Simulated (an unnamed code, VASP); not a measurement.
**One calculation of CdS, two programs**

```xyz
2
Lattice="0.0000 2.9930 2.9357 2.9930 0.0000 2.9357 2.9930 2.9930 0.0000" Properties=species:S:1:pos:R:3 pbc="T T T"
Cd    0.0000    0.0000    0.0000
S     1.4965    1.4965    1.4678
```

Change from the starting cell: strained cell.

Alike in both runs: functional PBE; k mesh 8 × 8 × 8; occupations gaussian, width 0.02 eV; no spin polarisation.

The unnamed code relaxed the structure, and its values are those at the end. VASP's run is a single point on that final structure, the one shown.

|  | VASP | unnamed code |
| --- | --- | --- |
| version | VASP 6.6.1 | unnamed code |
| potentials or method | VASP PAW PBE potentials, release 64 (Cd, S) | scalar-relativistic, plane waves, PAW |
| plane-wave cutoff (eV) | 500 | 420 |
| valence electrons in the cell | 18 | 26 |

```tsv
	VASP	unnamed code	unnamed code less VASP
gap on the k mesh at the Fermi level (eV)	0.98	0.98	-0.002
least direct gap on the mesh (eV)	0.98	0.98	-0.002
pressure (GPa)	-0.3	-0.5	-0.25
```

VASP's potentials hold 18 valence electrons a cell and the unnamed code's 26, so a difference there can come from the potentials and not from the codes. The unnamed code's warnings: stress scf threshold loose.

How long it took:

|  | unnamed code | VASP |
| --- | --- | --- |
| wall time | 1.3 s | not given |
| run on | 4 threads | 1 core |
| processor | Arm Neoverse V2 | AMD EPYC 7R13 |
| launch command | `dft run input.yaml --threads 4 --pin off --max-ram 10240MiB --backend cpu --events-out ev --progress --plain --runs-dir out` | `mpirun -np 1 vasp_std > vasp.out` |

Each time is that of a single run on a shared host, so it is rough. The unnamed code's time covers its whole relaxation. The unnamed code was a development build. These times show the scale of the cost.
